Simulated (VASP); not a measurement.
# MoS2 (R3m) in VASP: relaxation of cell and atoms with PBE

Aim: the relaxation of cell and atoms of MoS2 with PBE.

All numbers are computed with VASP 6.6.1; they aren't measurements. Logs are shortened: lines on timing, memory, paths and dates and some standing lists are left out, and cuts for length are marked.

### Step 1. The cell of the first run

Symmetry: R3m, No. 160, trigonal system. The conventional cell has a = 3.185 Å, b = 3.185 Å, c = 22.315 Å, α = 90.00°, β = 90.00°, γ = 120.00°. Within 3.2 Å of Mo (site symmetry 3m) lie 6 S at 2.41 Å and 6 Mo at 3.19 Å. S (site symmetry 3m) has 3 Mo at 2.41 Å and 7 S at 3.13 to 3.19 Å within 3.2 Å. Within 3.2 Å of S (site symmetry 3m) lie 3 Mo at 2.41 Å and 7 S at 3.13 to 3.19 Å.

### Step 2. Relaxation of cell and atoms, PBE

INCAR reads:

```
PREC     = Accurate       # precision mode
ENCUT    = 500            # plane-wave cutoff, eV
EDIFF    = 1E-7           # SCF threshold, eV
ISMEAR   = 0              # smearing method
SIGMA    = 0.02           # smearing width, eV
LREAL    = False          # projectors in reciprocal space
LASPH    = True           # aspherical terms in the spheres
NELM     = 120            # most SCF steps
ALGO     = Normal         # electronic algorithm
ISIF     = 3              # what is computed and relaxed
LWAVE    = False          # write WAVECAR
LCHARG   = False          # write CHGCAR
GGA      = PE             # functional
IBRION   = 2              # ionic algorithm
NSW      = 100            # ionic steps
EDIFFG   = -0.01          # ionic threshold
GGA_COMPAT= False        
NELMIN   = 4
```

KPOINTS reads:

```
Automatic mesh
0
Gamma
  12 12 12
```

POSCAR reads:

```
MoS2
1.0
    1.5925863654      0.9194801667      7.4382773520
   -1.5925863654      0.9194801667      7.4382773520
    0.0000000000     -1.8389603335      7.4382773520
Mo S
1 2
Direct
    0.9997781066      0.9997781066      0.9997781066
    0.4031336052      0.4031336052      0.4031336052
    0.2630892882      0.2630892882      0.2630892882
```

Potentials or basis: VASP PAW PBE potentials, release 64 (Mo_sv, S).

Command:

```bash
> cat potpaw_PBE.64/Mo_sv/POTCAR potpaw_PBE.64/S/POTCAR > POTCAR
> mpirun -np 1 vasp_std > vasp.out
```

OUTCAR:

```text
PREC = Accurate
   ENCUT = 500
   EDIFF = 1E-7
   ISMEAR = 0
   LREAL = False
   LASPH = True
   NELM = 120
   ISIF = 3
   GGA = PE
   IBRION = 2
   NSW = 100
   EDIFFG = -0.01
   NELMIN = 4

 ion  position               nearest neighbor table
   1  1.000  1.000  1.000-   3 2.41   3 2.41   3 2.41   2 2.41   2 2.41   2 2.41
   2  0.403  0.403  0.403-   1 2.41   1 2.41   1 2.41
   3  0.263  0.263  0.263-   1 2.41   1 2.41   1 2.41

  LATTYP: Found a trigonal (rhomboedric) cell.
 ALAT       =     7.6622284665
 COS(alpha) =     0.9135976037

  Lattice vectors:

 A1 = (   1.5925863654,   0.9194801667,   7.4382773520)
 A2 = (  -1.5925863654,   0.9194801667,   7.4382773520)
 A3 = (   0.0000000000,  -1.8389603335,   7.4382773520)

Analysis of symmetry for initial positions (statically):
=====================================================================
 Subroutine PRICEL returns:
 Original cell was already a primitive cell.

 Routine SETGRP: Setting up the symmetry group for a
 trigonal (rhombohedral) supercell.

 Subroutine GETGRP returns: Found  6 space group operations
 (whereof  6 operations were pure point group operations)
 out of a pool of 12 trial point group operations.

The static configuration has the point symmetry C_3v.

Analysis of symmetry for dynamics (positions and initial velocities):
=====================================================================
 Subroutine PRICEL returns:
 Original cell was already a primitive cell.

 Routine SETGRP: Setting up the symmetry group for a
 trigonal (rhombohedral) supercell.

 Subroutine GETGRP returns: Found  6 space group operations
 (whereof  6 operations were pure point group operations)
 out of a pool of 12 trial point group operations.

The dynamic configuration has the point symmetry C_3v.

 Subroutine INISYM returns: Found  6 space group operations
 (whereof  6 operations are pure point group operations),
 and found     1 'primitive' translations

----------------------------------------------------------------------------------------

                                     Primitive cell

  volume of cell :      65.3535

  direct lattice vectors                    reciprocal lattice vectors
     1.592586365  0.919480167  7.438277352     0.313954716  0.181261840  0.044813243
    -1.592586365  0.919480167  7.438277352    -0.313954716  0.181261840  0.044813243
     0.000000000 -1.838960333  7.438277352     0.000000000 -0.362523680  0.044813243

  length of vectors
     7.662228467  7.662228467  7.662228467     0.365282966  0.365282966  0.365282966

  position of ions in fractional coordinates (direct lattice)
     0.999778107  0.999778107  0.999778107
     0.403133605  0.403133605  0.403133605
     0.263089288  0.263089288  0.263089288

  ion indices of the primitive-cell ions
   primitive index   ion index
                 1           1
                 2           2
                 3           3

----------------------------------------------------------------------------------------

 KPOINTS: Automatic mesh

Automatic generation of k-mesh.
 Grid dimensions read from file:
 generate k-points for:   12   12   12

 Generating k-lattice:

  Cartesian coordinates                     Fractional coordinates (reciprocal lattice)
     0.026162893  0.015105153  0.003734437     0.083333333  0.000000000  0.000000000
    -0.026162893  0.015105153  0.003734437     0.000000000  0.083333333  0.000000000
     0.000000000 -0.030210307  0.003734437     0.000000000  0.000000000  0.083333333

  Length of vectors
     0.030440247  0.030440247  0.030440247

  Shift w.r.t. Gamma in fractional coordinates (k-lattice)
     0.000000000  0.000000000  0.000000000

 Subroutine IBZKPT returns following result:
 ===========================================

 Found    189 irreducible k-points:

 Following reciprocal coordinates:
            Coordinates               Weight
  0.000000  0.000000  0.000000      1.000000
  0.083333  0.000000  0.000000      6.000000
  0.166667  0.000000  0.000000      6.000000
  0.250000  0.000000 -0.000000      6.000000
  0.333333  0.000000 -0.000000      6.000000
  0.416667  0.000000  0.000000      6.000000
[... 16 lines left out ...]
  0.500000  0.166667  0.000000     12.000000
 -0.416667  0.166667  0.000000     12.000000
 [... further k-points ...]
   k-points           NKPTS =    189   k-points in BZ     NKDIM =    189   number of bands    NBANDS=     17
   number of dos      NEDOS =    301   number of ions     NIONS =      3
   total plane-waves  NPLWV = 175616
   dimension x,y,z NGX =    56 NGY =   56 NGZ =   56
   dimension x,y,z NGXF=   112 NGYF=  112 NGZF=  112
   ions per type =               1   2
   NGX,Y,Z   is equivalent  to a cutoff of  12.15, 12.15, 12.15 a.u.
   NGXF,Y,Z  is equivalent  to a cutoff of  24.30, 24.30, 24.30 a.u.
 SYSTEM =  unknown system
   PREC   = accura    normal or accurate (medium, high low for compatibility)
   ISTART =      0    job   : 0-new  1-cont  2-samecut
   ICHARG =      2    charge: 1-file 2-atom 10-const
   ISPIN  =      1    spin polarized calculation?
   LNONCOLLINEAR =      F non collinear calculations
   LSORBIT =      F    spin-orbit coupling
   LASPH  =      T    aspherical Exc in radial PAW
   ENCUT  =  500.0 eV  36.75 Ry    6.06 a.u.  13.97 13.97 13.97*2*pi/ulx,y,z
   NELM   =    120;   NELMIN=  4; NELMDL= -5     # of ELM steps
   EDIFF  = 0.1E-06   stopping-criterion for ELM
   LREAL  =      F    real-space projection
   EDIFFG = -.1E-01   stopping-criterion for IOM
   NSW    =    100    number of steps for IOM
   IBRION =      2    ionic relax: 0-MD 1-quasi-New 2-CG
   NFREE  =      1    steps in history (QN), initial steepest desc. (CG)
   ISIF   =      3    stress and relaxation
   ISYM   =      2    0-nonsym 1-usesym 2-fastsym
   POTIM  = 0.5000    time-step for ionic-motion
   TEBEG  =    0.0;   TEEND  =   0.0 temperature during run
   PSTRESS=    0.0 pullay stress
   NELECT =      26.0000    total number of electrons
   NUPDOWN=      -1.0000    fix difference up-down
   EMIN   =  10.00;   EMAX   =-10.00  energy-range for DOS
   EFERMI =   0.00;   METHOD = LEGACY
   ISMEAR =     0;   SIGMA  =   0.02  broadening in eV -4-tet -1-fermi 0-gaus
   EFERMI_NEDOS =   21; number of points for ismear=-14 and -15
   IALGO  =     38    algorithm
   IMIX   =      4    mixing-type and parameters
     AMIX     =   0.40;   BMIX     =  1.00
     AMIX_MAG =   1.60;   BMIX_MAG =  1.00
  volume/ion in A,a.u.               =      21.78       147.01
  Fermi-wavevector in a.u.,A,eV,Ry     =   1.204046  2.275316 19.724719  1.449726
  Thomas-Fermi vector in A             =   2.339782
   LORBIT       =      0    0 simple, 1 ext, 2 COOP (PROOUT), +10 PAW based schemes
   GGA     = PE    functional components
   LHFCALC =     F    Hartree Fock is set to
   AEXX    =    0.0000 exact exchange contribution
   IVDW    =     0    specifies the selected vdW correction
   LEPSILON=     F    determine dielectric tensor
   LRPA    =     F    only Hartree local field effects (RPA)
 conjugate gradient relaxation of ions
 non-spin polarized calculation
 Gauss-broadening in eV      SIGMA  =   0.02
  energy-cutoff  :      500.00
  volume of cell :       65.35
 maximum number of plane-waves:      1676
   NGX = 27   NGY = 27   NGZ = 27

--------------------------------------- Ionic step        1  -------------------------------------------

 number of electron      26.0000001 magnetization

 Free energy of the ion-electron system (eV)
  ---------------------------------------------------
  ext. energy  EPLUGINS =         0.00000000
  ---------------------------------------------------
  free energy    TOTEN  =       -21.85735575 eV

  energy without entropy =      -21.85735575  energy(sigma->0) =      -21.85735575

------------------------ aborting loop because EDIFF is reached ----------------------------------------

  FORCE on cell =-STRESS in cart. coord.  units (eV):
  Direction    XX          YY          ZZ          XY          YZ          ZX
  --------------------------------------------------------------------------------------
  -------------------------------------------------------------------------------------
  Total       -0.0403416     -0.0403416     -0.0572060      0.0000000      0.0000000      0.0000000
  in kB       -0.9889954     -0.9889954     -1.4024374      0.0000000      0.0000000      0.0000000
  external PRESSURE =      -1.1268094 kB  Pullay stress =       0.0000000 kB
[... 59 lines left out ...]
  energy  without entropy=      -21.8573032925  energy(sigma->0) =      -21.85730329

--------------------------------------- Ionic step        3  -------------------------------------------

 number of electron      26.0000000 magnetization

 Free energy of the ion-electron system (eV)
  ---------------------------------------------------
  ext. energy  EPLUGINS =         0.00000000
  ---------------------------------------------------
  free energy    TOTEN  =       -21.85737595 eV

  energy without entropy =      -21.85737595  energy(sigma->0) =      -21.85737595

 E-fermi :   5.0096     XC(G=0):  -9.4105

 val. band max:        4.7416607411   @ k =   0.5000   0.5000   0.5000
 cond. band min:       6.2053646096   @ k =  -0.3333   0.3333   0.0000
 fundamental gap:      1.4637038685
 Fermi energy:         5.0095620270

 k-point     1 :       0.0000    0.0000    0.0000
  band No.  band energies     occupation
      1     -56.3266      2.00000
      2     -30.4649      2.00000
      3     -30.2626      2.00000
      4     -30.2626      2.00000
      5      -9.5359      2.00000
      6      -8.2091      2.00000
[... 9 lines left out ...]
     16       7.5521      0.00000
     17       7.5521      0.00000
[... 443 lines left out ...]
      1     -56.2873      2.00000
      2     -30.6005      2.00000
      3     -30.4056      2.00000
      4     -30.3866      2.00000
      5      -7.5476      2.00000
      6      -7.4081      2.00000
[... 9 lines left out ...]
     16       8.0398      0.00000
     17       8.9816      0.00000

 [... further k-points ...]

------------------------ aborting loop because EDIFF is reached ----------------------------------------

  FORCE on cell =-STRESS in cart. coord.  units (eV):
  Direction    XX          YY          ZZ          XY          YZ          ZX
  --------------------------------------------------------------------------------------
  -------------------------------------------------------------------------------------
  Total        0.0000989      0.0000989     -0.0017936      0.0000000      0.0000000      0.0000000
  in kB        0.0024253      0.0024253     -0.0440045      0.0000000      0.0000000      0.0000000
  external PRESSURE =      -0.0130513 kB  Pullay stress =       0.0000000 kB
[... 18 lines left out ...]
  FREE ENERGIE OF THE ION-ELECTRON SYSTEM (eV)
  ---------------------------------------------------
  free  energy   TOTEN  =       -21.8573759531 eV

  energy  without entropy=      -21.8573759531  energy(sigma->0) =      -21.85737595

 reached required accuracy - stopping structural energy minimisation
```

It took 18 min on 1 thread of Intel Xeon 6975P-C (Granite Rapids), shared host; peak memory 0.57 GiB.

What came out:

- Free energy: -21.8574 eV
- Relaxed volume: 21.77 Å³/atom
- Relaxed cell: a = 7.660 Å, b = 7.660 Å, c = 7.660 Å, α = 23.99°, β = 23.99°, γ = 23.99°
- Space group after relaxing (to 0.1 Å): R3m (No. 160)
- Energy gained by relaxing: 0.0 meV/atom
- Ionic steps: 3
- Pressure after relaxing: 0.0 GPa
- Largest force after relaxing: 0.006 eV/Å
- Band gap on the k mesh: 1.46 eV (least direct gap 1.68 eV)

Forces in eV/Å, atoms in the order of the input:
```
Mo   0.000  0.000  0.000
S    0.000  0.000  0.006
S    0.000  0.000 -0.006
```

Final structure:
```yaml
crystal:
  lattice:
    - [1.59223, 0.91927, 7.43590]
    - [-1.59223, 0.91927, 7.43590]
    - [0.00000, -1.83855, 7.43590]
  atoms:
    - { symbol: Mo, position: [0.99978, 0.99978, 0.99978] }
    - { symbol: S, position: [0.40313, 0.40313, 0.40313] }
    - { symbol: S, position: [0.26310, 0.26310, 0.26310] }
```

A k mesh can miss the band edges.
